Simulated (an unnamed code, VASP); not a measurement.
Al: VASP beside the unnamed code

Contents of INCAR:

```
SYSTEM = Al
  ALGO = Normal
  DIPOL = 0.5 0.5 0.500
  EDIFF = 1E-7
  ENCUT = 520
  GGA = PE
  IDIPOL = 3
  ISIF = 2
  ISMEAR = -1
  LASPH = .True.
  LCHARG = .False.
  LDIPOL = .True.
  LREAL = .False.
  LWAVE = .False.
  NBANDS = 14
  NELM = 60
  PREC = Accurate
  SIGMA = 0.08
```

KPOINTS

```
k-points
0
Gamma
  16 16 1
  0 0 0
```

File POSCAR:

```
Al
1.0
    2.8574853682      0.0000000000      0.0000000000
   -1.4287426841      2.4746549198      0.0000000000
    0.0000000000      0.0000000000     22.9994000000
Al
4
Direct
    0.0000000000      0.0000000000      0.3478355718
    0.3333333340      0.6666666660      0.4492785235
    0.6666666670      0.3333333330      0.5507214759
    0.0000000000      0.0000000000      0.6521644282
```

Input for the unnamed code:

```yaml
crystal:
  lattice:
    - [2.8574853682, 0.0, 0.0]
    - [-1.4287426841, 2.4746549198, 0.0]
    - [0.0, 0.0, 22.9994]
  atoms:
    - { symbol: Al, position: [0.0, 0.0, 0.3478355718] }
    - { symbol: Al, position: [0.333333334, 0.666666666, 0.4492785235] }
    - { symbol: Al, position: [0.666666667, 0.333333333, 0.5507214759] }
    - { symbol: Al, position: [0.0, 0.0, 0.6521644282] }
kpoints:
  mp_grid: { grid: [16, 16, 1] }
scf:
  occupations: { method: fermi_dirac, width: 0.08 }
hamiltonian:
  xc: pbe
  pseudopotentials: { kind: all_electron, lapw: { basis_error: 0.001 } }
output:
  forces: true
  stress: true
  eigenvalues: true
  populations: true
  dos: { projected: true, de: 0.2, e_range: [-14, 8] }
efield:
  axis: 3
  amplitude: 0
  dipole_correction: true
```

Alike in both runs: task single point; functional PBE; k mesh 16 × 16 × 1; occupations fermi-dirac, width 0.08 eV; no spin polarisation.

|  | VASP | unnamed code |
| --- | --- | --- |
| version | VASP 6.6.1 | unnamed code |
| potentials or method | VASP PAW PBE potentials, release 64 (Al), cutoff 520 eV | all-electron LAPW, scalar-relativistic |

```csv
,VASP,unnamed code,unnamed code less VASP
rms of the force components (eV/Å),0.046,0.046,-0.0001
```

Atom by atom the forces differ by 0.000 eV/Å (rms over components). The unnamed code ran all-electron here, and VASP with PAW potentials.

Run times:

- unnamed code: 15 s of wall time on 1 thread of an Intel Xeon Platinum 8488C (Sapphire Rapids), started by `dft run input.yaml --threads 1 --pin off --max-ram 3584MiB --backend cpu --events-out ev --progress --plain --runs-dir out`.

Each time is that of a single run on a shared host, so it is rough. A time includes anything else that the run computed. The unnamed code was a development build.
